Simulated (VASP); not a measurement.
# ZrSe2 in VASP: further runs

The runs below take ZrSe2 through single point, with PBE+D3(BJ).

Everything below comes from runs of VASP 6.6.1. Logs are shortened: lines on timing, memory, paths and dates and some standing lists are left out, and cuts for length are marked.

## (1) The cell of the first run

The cell holds a slab with vacuum, 3 atoms: a = 3.680 Å, b = 3.680 Å, c = 32.393 Å, α = 90.00°, β = 90.00°, γ = 120.00°.

## (2) Single point, PBE+D3(BJ)

Contents of INCAR:

```
ALGO     = Normal         # electronic algorithm
DIPOL    = 0.5 0.5 0.500
EDIFF    = 1E-6           # SCF threshold, eV
ENCUT    = 400            # plane-wave cutoff, eV
GGA      = PE             # functional
GGA_COMPAT= F            
IDIPOL   = 3            
ISIF     = 2              # what is computed and relaxed
ISMEAR   = 0              # smearing method
IVDW     = 12             # dispersion correction
LASPH    = T              # aspherical terms in the spheres
LCHARG   = F              # write CHGCAR
LDIPOL   = T            
LREAL    = F              # projectors in reciprocal space
LWAVE    = F              # write WAVECAR
NBANDS   = 19             # bands
NELM     = 120            # most SCF steps
NELMDL   = -8           
PREC     = Accurate       # precision mode
SIGMA    = 0.02           # smearing width, eV
```

Contents of KPOINTS:

```
k-points
0
Gamma
  12 12 1
```

Contents of POSCAR:

```
ZrSe2
1.0
    3.6800000000      0.0000000000      0.0000000000
   -1.8400000000      3.1869734859      0.0000000000
    0.0000000000      0.0000000000     32.3926861779
Se Zr
2 1
Direct
    0.6666666667      0.3333333333      0.4469633364
    0.3333333333      0.6666666667      0.5530366636
    0.0000000000      0.0000000000      0.5000000000
```

Potentials or basis: VASP PAW PBE potentials, release 64 (Se, Zr_sv).

Started as:

```
> cat potpaw_PBE.64/Se/POTCAR potpaw_PBE.64/Zr_sv/POTCAR > POTCAR
> mpirun -np 1 vasp_std > vasp.out
```

OUTCAR:

```text
EDIFF = 1E-6
   ENCUT = 400
   GGA = PE
   ISIF = 2
   ISMEAR = 0
   IVDW = 12
   LASPH = T
   LREAL = F
   NELM = 120
   NELMDL = -8
   PREC = Accurate
 IVDW          = 12

 ion  position               nearest neighbor table
   1  0.667  0.333  0.447-   3 2.73   3 2.73   3 2.73
   2  0.333  0.667  0.553-   3 2.73   3 2.73   3 2.73
   3  0.000  0.000  0.500-   1 2.73   2 2.73   2 2.73   1 2.73   1 2.73   2 2.73

  LATTYP: Found a hexagonal cell.
 ALAT       =     3.6800000000
 C/A-ratio  =     8.8023603744

  Lattice vectors:

 A1 = (   3.6800000000,   0.0000000000,   0.0000000000)
 A2 = (  -1.8400000000,   3.1869734859,   0.0000000000)
 A3 = (   0.0000000000,   0.0000000000,  32.3926861779)

Analysis of symmetry for initial positions (statically):
=====================================================================
 Subroutine PRICEL returns:
 Original cell was already a primitive cell.

 Routine SETGRP: Setting up the symmetry group for a
 hexagonal supercell.

 Subroutine GETGRP returns: Found 12 space group operations
 (whereof 12 operations were pure point group operations)
 out of a pool of 24 trial point group operations.

The static configuration has the point symmetry D_3d.

Analysis of symmetry for dynamics (positions and initial velocities):
=====================================================================
 Subroutine PRICEL returns:
 Original cell was already a primitive cell.

 Routine SETGRP: Setting up the symmetry group for a
 hexagonal supercell.

 Subroutine GETGRP returns: Found 12 space group operations
 (whereof 12 operations were pure point group operations)
 out of a pool of 24 trial point group operations.

The dynamic configuration has the point symmetry D_3d.

 Subroutine INISYM returns: Found 12 space group operations
 (whereof 12 operations are pure point group operations),
 and found     1 'primitive' translations

----------------------------------------------------------------------------------------

                                     Primitive cell

  volume of cell :     379.9034

  direct lattice vectors                    reciprocal lattice vectors
     3.680000000  0.000000000  0.000000000     0.271739130  0.156888660  0.000000000
    -1.840000000  3.186973486  0.000000000     0.000000000  0.313777320  0.000000000
     0.000000000  0.000000000 32.392686178     0.000000000  0.000000000  0.030871166

  length of vectors
     3.680000000  3.680000000 32.392686178     0.313777320  0.313777320  0.030871166

  position of ions in fractional coordinates (direct lattice)
     0.666666667  0.333333333  0.446963336
     0.333333333  0.666666667  0.553036664
     0.000000000  0.000000000  0.500000000

  ion indices of the primitive-cell ions
   primitive index   ion index
                 1           1
                 2           2
                 3           3

----------------------------------------------------------------------------------------

 KPOINTS: k-points

Automatic generation of k-mesh.
 Grid dimensions read from file:
 generate k-points for:   12   12    1

 Generating k-lattice:

  Cartesian coordinates                     Fractional coordinates (reciprocal lattice)
     0.022644928  0.013074055  0.000000000     0.083333333 -0.000000000  0.000000000
     0.000000000  0.026148110  0.000000000     0.000000000  0.083333333  0.000000000
     0.000000000  0.000000000  0.030871166     0.000000000  0.000000000  1.000000000

  Length of vectors
     0.026148110  0.026148110  0.030871166

  Shift w.r.t. Gamma in fractional coordinates (k-lattice)
     0.000000000  0.000000000  0.000000000

 Subroutine IBZKPT returns following result:
 ===========================================

 Found     19 irreducible k-points:

 Following reciprocal coordinates:
            Coordinates               Weight
  0.000000  0.000000  0.000000      1.000000
  0.083333 -0.000000  0.000000      6.000000
  0.166667  0.000000  0.000000      6.000000
  0.250000  0.000000  0.000000      6.000000
  0.333333  0.000000  0.000000      6.000000
  0.416667 -0.000000  0.000000      6.000000
[... 11 lines left out ...]
  0.333333  0.250000  0.000000     12.000000
  0.333333  0.333333  0.000000      2.000000
   k-points           NKPTS =     19   k-points in BZ     NKDIM =     19   number of bands    NBANDS=     19
   number of dos      NEDOS =    301   number of ions     NIONS =      3
   total plane-waves  NPLWV = 124416
   dimension x,y,z NGX =    24 NGY =   24 NGZ =  216
   dimension x,y,z NGXF=    48 NGYF=   48 NGZF=  432
   ions per type =               2   1
   NGX,Y,Z   is equivalent  to a cutoff of  10.84, 10.84, 11.09 a.u.
   NGXF,Y,Z  is equivalent  to a cutoff of  21.68, 21.68, 22.17 a.u.
 SYSTEM =  unknown system
   PREC   = accura    normal or accurate (medium, high low for compatibility)
   ISTART =      0    job   : 0-new  1-cont  2-samecut
   ICHARG =      2    charge: 1-file 2-atom 10-const
   ISPIN  =      1    spin polarized calculation?
   LNONCOLLINEAR =      F non collinear calculations
   LSORBIT =      F    spin-orbit coupling
   LASPH  =      T    aspherical Exc in radial PAW
   ENCUT  =  400.0 eV  29.40 Ry    5.42 a.u.   6.00  6.00 52.82*2*pi/ulx,y,z
   NELM   =    120;   NELMIN=  2; NELMDL= -8     # of ELM steps
   EDIFF  = 0.1E-05   stopping-criterion for ELM
   LREAL  =      F    real-space projection
   EDIFFG = 0.1E-04   stopping-criterion for IOM
   NSW    =      0    number of steps for IOM
   IBRION =     -1    ionic relax: 0-MD 1-quasi-New 2-CG
   NFREE  =      0    steps in history (QN), initial steepest desc. (CG)
   ISIF   =      2    stress and relaxation
   ISYM   =      2    0-nonsym 1-usesym 2-fastsym
   POTIM  = 0.5000    time-step for ionic-motion
   TEBEG  =    0.0;   TEEND  =   0.0 temperature during run
   PSTRESS=    0.0 pullay stress
   NELECT =      24.0000    total number of electrons
   NUPDOWN=      -1.0000    fix difference up-down
   EMIN   =  10.00;   EMAX   =-10.00  energy-range for DOS
   EFERMI =   0.00;   METHOD = LEGACY
   ISMEAR =     0;   SIGMA  =   0.02  broadening in eV -4-tet -1-fermi 0-gaus
   EFERMI_NEDOS =   21; number of points for ismear=-14 and -15
   IALGO  =     38    algorithm
   IMIX   =      4    mixing-type and parameters
     AMIX     =   0.40;   BMIX     =  1.00
     AMIX_MAG =   1.60;   BMIX_MAG =  1.00
  volume/ion in A,a.u.               =     126.63       854.57
  Fermi-wavevector in a.u.,A,eV,Ry     =   0.652010  1.232120  5.784066  0.425117
  Thomas-Fermi vector in A             =   1.721793
   LORBIT       =      0    0 simple, 1 ext, 2 COOP (PROOUT), +10 PAW based schemes
   GGA     = PE    functional components
   LHFCALC =     F    Hartree Fock is set to
   AEXX    =    0.0000 exact exchange contribution
   IVDW    =    12    specifies the selected vdW correction
   LEPSILON=     F    determine dielectric tensor
   LRPA    =     F    only Hartree local field effects (RPA)
 non-spin polarized calculation
 Gauss-broadening in eV      SIGMA  =   0.02
  energy-cutoff  :      400.00
  volume of cell :      379.90
 maximum number of plane-waves:      6990
   NGX = 13   NGY = 13   NGZ =105

 number of electron      23.9999996 magnetization

 dipolmoment           0.000000      0.000000     -0.000000 electrons x Angstroem

 Free energy of the ion-electron system (eV)
  ---------------------------------------------------
  ext. energy  EPLUGINS =         0.00000000
  ---------------------------------------------------
  free energy    TOTEN  =       -19.46432254 eV

  energy without entropy =      -19.46410822  energy(sigma->0) =      -19.46421538

 E-fermi :  -3.3423     XC(G=0):  -2.2521

 val. band max:       -3.3483728422   @ k =   0.5000   0.0000   0.0000
 cond. band min:      -3.2826283978   @ k =   0.4167  -0.0000   0.0000
 fundamental gap:      0.0657444444
 Fermi energy:        -3.3422823963

 k-point     1 :       0.0000    0.0000    0.0000
  band No.  band energies     occupation
      1     -52.8952      2.00000
      2     -30.9113      2.00000
      3     -30.8082      2.00000
      4     -30.8082      2.00000
      5     -16.4547      2.00000
      6     -15.7400      2.00000
[... 11 lines left out ...]
     18       0.9508      0.00000
     19       1.6314      0.00000

 k-point     2 :       0.0833   -0.0000    0.0000
  band No.  band energies     occupation
      1     -52.8940      2.00000
      2     -30.9078      2.00000
      3     -30.8236      2.00000
      4     -30.8116      2.00000
      5     -16.3907      2.00000
      6     -15.7249      2.00000
[... 11 lines left out ...]
     18       1.2379      0.00000
     19       1.7669      0.00000

 k-point     3 :       0.1667    0.0000    0.0000
  band No.  band energies     occupation
      1     -52.8909      2.00000
      2     -30.8982      2.00000
      3     -30.8652      2.00000
      4     -30.8208      2.00000
      5     -16.2114      2.00000
      6     -15.6816      2.00000
[... 11 lines left out ...]
     18       1.7976      0.00000
     19       2.1125      0.00000

 k-point     4 :       0.2500    0.0000    0.0000
  band No.  band energies     occupation
      1     -52.8866      2.00000
      2     -30.9221      2.00000
      3     -30.8844      2.00000
      4     -30.8334      2.00000
      5     -15.9584      2.00000
      6     -15.6127      2.00000
[... 297 lines left out ...]
     18       3.4969      0.00000
     19       3.5536      0.00000

 k-point    18 :       0.3333    0.2500    0.0000
  band No.  band energies     occupation
      1     -52.8765      2.00000
      2     -30.9910      2.00000
      3     -30.9259      2.00000
      4     -30.8534      2.00000
      5     -15.4069      2.00000
      6     -15.3056      2.00000
[... 11 lines left out ...]
     18       3.3846      0.00000
     19       3.6131      0.00000

 k-point    19 :       0.3333    0.3333    0.0000
  band No.  band energies     occupation
      1     -52.8759      2.00000
      2     -30.9631      2.00000
      3     -30.9631      2.00000
      4     -30.8517      2.00000
      5     -15.3306      2.00000
      6     -15.3306      2.00000
[... 11 lines left out ...]
     18       3.3810      0.00000
     19       4.3214      0.00000

------------------------ aborting loop because EDIFF is reached ----------------------------------------

 vacuum level on the upper side and lower side of the slab       (xc-potential included)        -0.006        -0.006

 Edisp (eV)   -0.83174

 E8    (eV) :    -0.3987

  FORCE on cell =-STRESS in cart. coord.  units (eV):
  Direction    XX          YY          ZZ          XY          YZ          ZX
  --------------------------------------------------------------------------------------
  -------------------------------------------------------------------------------------
  Total      -0.24363    -0.24363    -3.08398     0.00000    -0.00000     0.00000
  in kB      -1.02745    -1.02745   -13.00616     0.00000    -0.00000     0.00000
  external pressure =       -5.02 kB  Pullay stress =        0.00 kB

 VOLUME and BASIS-vectors are now :
 -----------------------------------------------------------------------------
  energy-cutoff  :      400.00
  volume of cell :      379.90
      direct lattice vectors                 reciprocal lattice vectors
     3.680000000  0.000000000  0.000000000     0.271739130  0.156888660  0.000000000
    -1.840000000  3.186973486  0.000000000     0.000000000  0.313777320  0.000000000
     0.000000000  0.000000000 32.392686178     0.000000000  0.000000000  0.030871166

 POSITION                                       TOTAL-FORCE (eV/Angst)
 -----------------------------------------------------------------------------------
      1.84000      1.06232     14.47834         0.000000      0.000000      0.884998
     -0.00000      2.12465     17.91434        -0.000000     -0.000000     -0.884998
      0.00000      0.00000     16.19634        -0.000000      0.000000      0.000000
 -----------------------------------------------------------------------------------
    total drift:                                0.000000     -0.000000      0.000000

  FREE ENERGIE OF THE ION-ELECTRON SYSTEM (eV)
  ---------------------------------------------------
  free  energy   TOTEN  =       -20.2960604733 eV

  energy  without entropy=      -20.2958461494  energy(sigma->0) =      -20.29595331

 vacuum level on the upper side and lower side of the slab         1.965         1.965
```

Wall time 2.3 min (1 thread of Intel Xeon 8481C, shared host); peak memory 0.4 GiB.

What came out:

```
Free energy                : -20.2961 eV
Largest force              : 0.885 eV/Å
Band gap on the k mesh     : zero (bands 12 and 13 overlap by 0.11 eV)
Dispersion energy per atom : -0.277 eV
```

Forces on the atoms (eV/Å):
```
Se   0.000  0.000  0.885
Se   0.000  0.000 -0.885
Zr   0.000  0.000  0.000
```

[end of part 1 of 2]

The gap in the log of VASP goes by the Fermi energy; the results here count the filled bands.